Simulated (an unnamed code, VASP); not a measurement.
# One calculation of NaCu, two programs

```
Na Cu
1.0
     2.83199    0.00000    0.00000
    -1.41600    2.45258    0.00000
     0.00000    0.00000    5.02829
Na Cu
1 1
Direct
  0.33333 0.66667 0.50000
  0.00000 0.00000 0.00000
```

Alike in both runs: task relaxation of cell and atoms; functional PBE; k mesh 18 × 18 × 8; occupations gaussian, width 0.1 eV; no spin polarisation.

|  | VASP | unnamed code |
| --- | --- | --- |
| version | VASP 6.6.1 | unnamed code |
| potentials or method | VASP PAW PBE potentials, release 64 (Na_pv, Cu) | scalar-relativistic, plane waves, PAW |
| plane-wave cutoff (eV) | 600 | 420 |
| valence electrons in the cell | 18 | 28 |

```tsv
	VASP	unnamed code	unnamed code less VASP
gap on the k mesh at the Fermi level, each at its own relaxed structure (eV)	none	none	-
relaxed volume (Å³/atom)	17.78	17.68	-0.101
relaxed length of the cell vector where the two differ most in proportion (Å)	2.870	2.861	-0.0100
```

A gap of «none» marks a metal or a gap that the smearing closes. VASP's potentials hold 18 valence electrons a cell and the unnamed code's 28, so a difference there can come from the potentials and not from the codes.
